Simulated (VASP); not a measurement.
# Zr3Cd2 (P4/mmm) in VASP: a series of runs

Zr3Cd2 is run at these levels: PBEsol; tasks: single point.

Everything below comes from runs of VASP 6.6.1. Logs are shortened: lines on timing, memory, paths and dates and some standing lists are left out, and cuts for length are marked.

## 1. The cell of the first run

Symmetry: P4/mmm, No. 123, tetragonal system. Conventional cell: a = 5.749 Å, b = 5.749 Å, c = 5.077 Å, α = 90.00°, β = 90.00°, γ = 90.00°. Zr (site symmetry mmm) has 2 Zr at 2.87 Å and 6 Cd at 2.87 to 3.83 Å within 3.9 Å. Within 3.8 Å of Zr (site symmetry 4/mmm) lie 4 Zr at 2.87 Å. Within 3.3 Å of Cd (site symmetry 4/mmm) lie 2 Cd at 2.54 Å. Within 3.3 Å of Cd (site symmetry 4/mmm) lie 2 Cd at 2.54 Å and 4 Zr at 2.87 Å.

## 2. Single point, PBEsol (biaxial strain in the a-b plane: +4.5 %, then relaxed in part)

INCAR

```
PREC = Accurate ; ENCUT = 630
EDIFF = 1E-6 ; ISMEAR = 0
SIGMA = 0.1 ; LREAL = False
LASPH = True ; NELM = 120
ALGO = Normal ; ISIF = 2
LWAVE = False ; LCHARG = True
GGA = PS ; LELF = True
LVHAR = True ; NBANDS = 46
GGA_COMPAT = False
```

KPOINTS

```
Automatic mesh
0
Gamma
  8 8 8
```

POSCAR

```
Zr3Cd2
1.0
    5.7493158315      0.0000000000      0.0000000000
    0.0000000000      5.7493158315      0.0000000000
    0.0000000000      0.0000000000      5.0768325656
Zr Cd
3 2
Direct
    0.0000000000      0.5000000000      0.0000000000
    0.5000000000      0.0000000000      0.0000000000
    0.0000000000      0.0000000000      0.0000000000
    0.5000000000      0.5000000000      0.5000000000
    0.5000000000      0.5000000000      0.0000000000
```

Potentials or basis: VASP PAW PBE potentials, release 64 (Zr_sv, Cd_sv_GW).

The run is started by

```sh
$ cat potpaw_PBE.64/Zr_sv/POTCAR potpaw_PBE.64/Cd_sv_GW/POTCAR > POTCAR
$ mpirun -np 1 vasp_std > vasp.out
```

OUTCAR:

```text
PREC = Accurate
   ENCUT = 630
   EDIFF = 1E-6
   ISMEAR = 0
   LREAL = False
   LASPH = True
   NELM = 120
   ISIF = 2
   GGA = PS

 ion  position               nearest neighbor table
   1  0.000  0.500  0.000-   3 2.87   5 2.87   3 2.87   5 2.87
   2  0.500  0.000  0.000-   3 2.87   5 2.87   5 2.87   3 2.87
   3  0.000  0.000  0.000-   1 2.87   2 2.87   1 2.87   2 2.87
   4  0.500  0.500  0.500-   5 2.54   5 2.54
   5  0.500  0.500  0.000-   4 2.54   4 2.54   1 2.87   2 2.87   2 2.87   1 2.87

  LATTYP: Found a simple tetragonal cell.
 ALAT       =     5.7493158315
 C/A-ratio  =     0.8830324711

  Lattice vectors:

 A1 = (   5.7493158315,   0.0000000000,   0.0000000000)
 A2 = (   0.0000000000,   5.7493158315,   0.0000000000)
 A3 = (   0.0000000000,   0.0000000000,   5.0768325656)

Analysis of symmetry for initial positions (statically):
=====================================================================
 Subroutine PRICEL returns:
 Original cell was already a primitive cell.

 Routine SETGRP: Setting up the symmetry group for a
 simple tetragonal supercell.

 Subroutine GETGRP returns: Found 16 space group operations
 (whereof 16 operations were pure point group operations)
 out of a pool of 16 trial point group operations.

The static configuration has the point symmetry D_4h.

Analysis of symmetry for dynamics (positions and initial velocities):
=====================================================================
 Subroutine PRICEL returns:
 Original cell was already a primitive cell.

 Routine SETGRP: Setting up the symmetry group for a
 simple tetragonal supercell.

 Subroutine GETGRP returns: Found 16 space group operations
 (whereof 16 operations were pure point group operations)
 out of a pool of 16 trial point group operations.

The dynamic configuration has the point symmetry D_4h.

 Subroutine INISYM returns: Found 16 space group operations
 (whereof 16 operations are pure point group operations),
 and found     1 'primitive' translations

----------------------------------------------------------------------------------------

                                     Primitive cell

  volume of cell :     167.8128

  direct lattice vectors                    reciprocal lattice vectors
     5.749315831  0.000000000  0.000000000     0.173933739  0.000000000  0.000000000
     0.000000000  5.749315831  0.000000000     0.000000000  0.173933739  0.000000000
     0.000000000  0.000000000  5.076832566     0.000000000  0.000000000  0.196973209

  length of vectors
     5.749315831  5.749315831  5.076832566     0.173933739  0.173933739  0.196973209

  position of ions in fractional coordinates (direct lattice)
     0.000000000  0.500000000  0.000000000
     0.500000000  0.000000000  0.000000000
     0.000000000  0.000000000  0.000000000
     0.500000000  0.500000000  0.500000000
     0.500000000  0.500000000  0.000000000

  ion indices of the primitive-cell ions
   primitive index   ion index
                 1           1
                 2           2
                 3           3
                 4           4
                 5           5

----------------------------------------------------------------------------------------

 KPOINTS: Automatic mesh

Automatic generation of k-mesh.
 Grid dimensions read from file:
 generate k-points for:    8    8    8

 Generating k-lattice:

  Cartesian coordinates                     Fractional coordinates (reciprocal lattice)
     0.021741717  0.000000000  0.000000000     0.125000000  0.000000000  0.000000000
     0.000000000  0.021741717  0.000000000     0.000000000  0.125000000  0.000000000
     0.000000000  0.000000000  0.024621651     0.000000000  0.000000000  0.125000000

  Length of vectors
     0.021741717  0.021741717  0.024621651

  Shift w.r.t. Gamma in fractional coordinates (k-lattice)
     0.000000000  0.000000000  0.000000000

 Subroutine IBZKPT returns following result:
 ===========================================

 Found     75 irreducible k-points:

 Following reciprocal coordinates:
            Coordinates               Weight
  0.000000  0.000000  0.000000      1.000000
  0.125000  0.000000  0.000000      4.000000
  0.250000  0.000000  0.000000      4.000000
  0.375000  0.000000  0.000000      4.000000
  0.500000  0.000000  0.000000      2.000000
  0.125000  0.125000  0.000000      4.000000
[... 16 lines left out ...]
  0.375000  0.125000  0.125000     16.000000
  0.500000  0.125000  0.125000      8.000000
 [... further k-points ...]
   k-points           NKPTS =     75   k-points in BZ     NKDIM =     75   number of bands    NBANDS=     46
   number of dos      NEDOS =    301   number of ions     NIONS =      5
   total plane-waves  NPLWV =  96768
   dimension x,y,z NGX =    48 NGY =   48 NGZ =   42
   dimension x,y,z NGXF=    96 NGYF=   96 NGZF=   84
   ions per type =               3   2
   NGX,Y,Z   is equivalent  to a cutoff of  13.88, 13.88, 13.75 a.u.
   NGXF,Y,Z  is equivalent  to a cutoff of  27.76, 27.76, 27.51 a.u.
 SYSTEM =  unknown system
   PREC   = accura    normal or accurate (medium, high low for compatibility)
   ISTART =      0    job   : 0-new  1-cont  2-samecut
   ICHARG =      2    charge: 1-file 2-atom 10-const
   ISPIN  =      1    spin polarized calculation?
   LNONCOLLINEAR =      F non collinear calculations
   LSORBIT =      F    spin-orbit coupling
   LASPH  =      T    aspherical Exc in radial PAW
   ENCUT  =  630.0 eV  46.30 Ry    6.80 a.u.  11.77 11.77 10.39*2*pi/ulx,y,z
   NELM   =    120;   NELMIN=  2; NELMDL= -5     # of ELM steps
   EDIFF  = 0.1E-05   stopping-criterion for ELM
   LREAL  =      F    real-space projection
   EDIFFG = 0.1E-04   stopping-criterion for IOM
   NSW    =      0    number of steps for IOM
   IBRION =     -1    ionic relax: 0-MD 1-quasi-New 2-CG
   NFREE  =      0    steps in history (QN), initial steepest desc. (CG)
   ISIF   =      2    stress and relaxation
   ISYM   =      2    0-nonsym 1-usesym 2-fastsym
   POTIM  = 0.5000    time-step for ionic-motion
   TEBEG  =    0.0;   TEEND  =   0.0 temperature during run
   PSTRESS=    0.0 pullay stress
   NELECT =      76.0000    total number of electrons
   NUPDOWN=      -1.0000    fix difference up-down
   EMIN   =  10.00;   EMAX   =-10.00  energy-range for DOS
   EFERMI =   0.00;   METHOD = LEGACY
   ISMEAR =     0;   SIGMA  =   0.10  broadening in eV -4-tet -1-fermi 0-gaus
   EFERMI_NEDOS =   21; number of points for ismear=-14 and -15
   IALGO  =     38    algorithm
   IMIX   =      4    mixing-type and parameters
     AMIX     =   0.40;   BMIX     =  1.00
     AMIX_MAG =   1.60;   BMIX_MAG =  1.00
  volume/ion in A,a.u.               =      33.56       226.49
  Fermi-wavevector in a.u.,A,eV,Ry     =   1.257200  2.375763 21.504707  1.580551
  Thomas-Fermi vector in A             =   2.390870
   LORBIT       =      0    0 simple, 1 ext, 2 COOP (PROOUT), +10 PAW based schemes
   GGA     = PS    functional components
   LHFCALC =     F    Hartree Fock is set to
   AEXX    =    0.0000 exact exchange contribution
   IVDW    =     0    specifies the selected vdW correction
   LEPSILON=     F    determine dielectric tensor
   LRPA    =     F    only Hartree local field effects (RPA)
 non-spin polarized calculation
 Gauss-broadening in eV      SIGMA  =   0.10
  energy-cutoff  :      630.00
  volume of cell :      167.81
 maximum number of plane-waves:      6097
 NGX is ok and might be reduce to    48

 number of electron      75.9999986 magnetization

 Free energy of the ion-electron system (eV)
  ---------------------------------------------------
  ext. energy  EPLUGINS =         0.00000000
  ---------------------------------------------------
  free energy    TOTEN  =       -23.48311279 eV

  energy without entropy =      -23.44886716  energy(sigma->0) =      -23.46598997

 E-fermi :   4.1059     XC(G=0):  -9.1696

 val. band max:        4.1015186117   @ k =   0.2500   0.1250   0.0000
 cond. band min:       4.1071049333   @ k =   0.2500   0.1250   0.0000
 fundamental gap:      0.0055863216
 Fermi energy:         4.1059303523

 k-point     1 :       0.0000    0.0000    0.0000
  band No.  band energies     occupation
      1     -98.9430      2.00000
      2     -98.5450      2.00000
      3     -60.0731      2.00000
      4     -59.9841      2.00000
      5     -59.9841      2.00000
      6     -59.6402      2.00000
[... 38 lines left out ...]
     45       6.5250      0.00000
     46       6.9552      0.00000

 k-point     2 :       0.1250    0.0000    0.0000
  band No.  band energies     occupation
      1     -98.9430      2.00000
      2     -98.5450      2.00000
      3     -60.0730      2.00000
      4     -59.9841      2.00000
      5     -59.9841      2.00000
      6     -59.6402      2.00000
[... 38 lines left out ...]
     45       6.5133      0.00000
     46       6.9536      0.00000

 k-point     3 :       0.2500    0.0000    0.0000
  band No.  band energies     occupation
      1     -98.9430      2.00000
      2     -98.5450      2.00000
      3     -60.0730      2.00000
      4     -59.9841      2.00000
      5     -59.9841      2.00000
      6     -59.6401      2.00000
[... 38 lines left out ...]
     45       6.4294      0.00000
     46       6.7028      0.00000

 k-point     4 :       0.3750    0.0000    0.0000
  band No.  band energies     occupation
      1     -98.9430      2.00000
      2     -98.5450      2.00000
      3     -60.0730      2.00000
      4     -59.9841      2.00000
      5     -59.9841      2.00000
      6     -59.6401      2.00000
[... 920 lines left out ...]
     45       6.2398      0.00000
     46       6.5600      0.00000

 k-point    23 :       0.3750    0.1250    0.1250
  band No.  band energies     occupation
      1     -98.9430      2.00000
      2     -98.5450      2.00000
      3     -60.0681      2.00000
      4     -59.9841      2.00000
      5     -59.9840      2.00000
      6     -59.6452      2.00000
[... 38 lines left out ...]
     45       5.9095      0.00000
     46       6.1817      0.00000

 k-point    24 :       0.5000    0.1250    0.1250
  band No.  band energies     occupation
      1     -98.9430      2.00000
      2     -98.5450      2.00000
      3     -60.0681      2.00000
      4     -59.9841      2.00000
      5     -59.9840      2.00000
      6     -59.6452      2.00000
[... 38 lines left out ...]
     45       5.6630      0.00000
     46       5.6944      0.00000

 [... further k-points ...]

------------------------ aborting loop because EDIFF is reached ----------------------------------------

  FORCE on cell =-STRESS in cart. coord.  units (eV):
  Direction    XX          YY          ZZ          XY          YZ          ZX
  --------------------------------------------------------------------------------------
  -------------------------------------------------------------------------------------
  Total       -6.3346024     -6.3346024     -0.0448883      0.0000000      0.0000000      0.0000000
  in kB      -60.4790232    -60.4790232     -0.4285671      0.0000000      0.0000000      0.0000000
  external PRESSURE =     -40.4622045 kB  Pullay stress =       0.0000000 kB

 VOLUME and BASIS-vectors are now :
 -----------------------------------------------------------------------------
  energy-cutoff  :      630.00
  volume of cell :      167.81
      direct lattice vectors                 reciprocal lattice vectors
     5.749315831  0.000000000  0.000000000     0.173933739  0.000000000  0.000000000
     0.000000000  5.749315831  0.000000000     0.000000000  0.173933739  0.000000000
     0.000000000  0.000000000  5.076832566     0.000000000  0.000000000  0.196973209

 POSITION                                       TOTAL-FORCE (eV/Angst)
 -----------------------------------------------------------------------------------
      0.00000      2.87466      0.00000         0.000000      0.000000      0.000000
      2.87466      0.00000      0.00000         0.000000      0.000000      0.000000
      0.00000      0.00000      0.00000         0.000000      0.000000      0.000000
      2.87466      2.87466      2.53842         0.000000      0.000000      0.000000
      2.87466      2.87466      0.00000         0.000000      0.000000      0.000000
 -----------------------------------------------------------------------------------
    total drift:                                0.000000      0.000000      0.000000

  FREE ENERGIE OF THE ION-ELECTRON SYSTEM (eV)
  ---------------------------------------------------
  free  energy   TOTEN  =       -23.4831127878 eV

  energy  without entropy=      -23.4488671557  energy(sigma->0) =      -23.46598997
```

It took 20 min on 1 thread of Intel Xeon 6975P-C (Granite Rapids), shared host; peak memory 0.81 GiB.

What came out:

```
Free energy            : -23.4831 eV
Pressure               : -4.0 GPa
Band gap on the k mesh : zero (bands 38 and 39 overlap by 1.02 eV)
```

Caveat: the cell differs from its parent crystal (biaxial strain in the a-b plane: +4.5 %, then relaxed in part); the stress differs along the axes, from -6 to -0 GPa; the PAW data sets were made with another functional, which shifts forces and pressure a little.

## 3. Single point, PBEsol (uniaxial strain along c: -1.5 %, then relaxed in part)

INCAR

```
PREC = Accurate
ENCUT = 520
EDIFF = 1E-6
ISMEAR = 0
SIGMA = 0.1
LREAL = F
LASPH = T
NELM = 60
ALGO = Fast
ISIF = 2
LWAVE = F
LCHARG = F
GGA = PS
NBANDS = 38
```

KPOINTS

```
regular mesh
0
Gamma
  8 8 8
```

Changes to POSCAR since step 2:

```diff
@@ -2,5 +2,5 @@
 1.0
-    5.7493158315      0.0000000000      0.0000000000
-    0.0000000000      5.7493158315      0.0000000000
-    0.0000000000      0.0000000000      5.0768325656
+    5.5035841139      0.0000000000      0.0000000000
+    0.0000000000      5.5035841139      0.0000000000
+    0.0000000000      0.0000000000      5.0143795222
 Zr Cd
```

Potentials or basis: VASP PAW PBE potentials, release 64 (Zr_sv, Cd).

The run is started by

```sh
$ cat potpaw_PBE.64/Zr_sv/POTCAR potpaw_PBE.64/Cd/POTCAR > POTCAR
$ mpirun -np 1 vasp_std > vasp.out
```

Wall time 5.3 min (1 thread of AMD EPYC 9R45 (Zen 5), shared host); peak memory 0.46 GiB.

Results (log left out):

```
Free energy            : -23.6053 eV
Pressure               : 0.8 GPa
Band gap on the k mesh : zero (bands 30 and 31 overlap by 1.03 eV)
```

Stress tensor (GPa, compression positive):
```
0.18 0.00 0.00
0.00 0.18 0.00
0.00 0.00 2.11
```

Levels at points of the mesh, in eV from the Fermi level:
| k point | band 28 | band 29 | band 30 | band 31 | band 32 | band 33 |
| --- | --- | --- | --- | --- | --- | --- |
| (0.00, 0.00, 0.00) | -0.81 | -0.81 | -0.20 | -0.18 | -0.18 | 0.67 |
| (0.50, 0.00, 0.00) | -0.70 | -0.42 | -0.18 | 0.37 | 0.71 | 1.08 |
| (0.50, 0.50, 0.00) | -0.13 | -0.13 | 0.16 | 0.76 | 0.76 | 0.93 |
| (0.00, 0.00, 0.50) | -1.34 | -1.34 | 0.73 | 0.87 | 0.87 | 1.24 |
| (0.50, 0.00, 0.50) | -1.00 | -0.88 | 0.27 | 0.49 | 0.98 | 1.06 |
| (0.50, 0.50, 0.50) | -0.43 | -0.43 | 0.49 | 0.78 | 0.78 | 1.30 |

Caveat: the cell differs from its parent crystal (uniaxial strain along c: -1.5 %, then relaxed in part); the PAW data sets were made with another functional, which shifts forces and pressure a little.

[end of part 1 of 2]
